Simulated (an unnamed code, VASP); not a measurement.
## One calculation of SnO2, two programs

```
CELL_PARAMETERS angstrom
0.00000 0.00000 -3.20071
-4.75982 0.00000 0.00000
0.00000 10.27012 0.00000
ATOMIC_POSITIONS crystal
Sn 0.50000 0.50000 0.18678
Sn 0.50000 0.50000 0.65027
Sn 0.00000 0.00000 0.41853
Sn 0.00000 0.00000 0.88201
O 0.00000 0.69414 0.09685
O 0.00000 0.69414 0.56034
O 0.50000 0.19414 0.04498
O 0.50000 0.19414 0.50846
O 0.50000 0.80586 0.32859
O 0.50000 0.80586 0.79208
O 0.00000 0.30586 0.27672
O 0.00000 0.30586 0.74021
```

Alike in both runs: task single point; functional r2SCAN; k mesh 8 × 6 × 3; occupations gaussian, width 0.05 eV; no spin polarisation.

|  | VASP | unnamed code |
| --- | --- | --- |
| version | VASP 6.6.1 | unnamed code |
| potentials or method | VASP PAW PBE potentials, release 64 (Sn_d, O) | scalar-relativistic, plane waves, PAW |
| plane-wave cutoff (eV) | 520 | 500 |
| valence electrons in the cell | 104 | 104 |

VASP gave:

* gap on the k mesh at the Fermi level (eV): 0.08
* least direct gap on the mesh (eV): 0.13
* pressure (GPa): -4.2
* traceless stress, the component that is largest in VASP (GPa): -7.23
* rms of the force components (eV/Å): 1.305

**Question.** Which values does the unnamed code return?

**Answer.** gap on the k mesh at the Fermi level (eV): 0.08; least direct gap on the mesh (eV): 0.13; pressure (GPa): -5.1; traceless stress, the component that is largest in VASP (GPa): -7.05; rms of the force components (eV/Å): 1.287.

VASP's potentials were made for PBE, not for r2SCAN. Atom by atom the forces differ by 0.032 eV/Å (rms over components).

How long it took:

|  | VASP | unnamed code |
| --- | --- | --- |
| wall time | not given | 29 s |
| run on | 1 core | 2 threads |
| processor | virtual AMD Turin | Intel Xeon 6975P-C (Granite Rapids) |
| launch command | `mpirun -np 1 vasp_std > vasp.out` | `dft run input.yaml --threads 2 --pin off --max-ram 5120MiB --backend cpu --events-out ev --progress --plain --runs-dir out` |

Each run was timed once on a shared host, so it is rough. A run may also have computed things that aren't shown. The unnamed code was a development build.
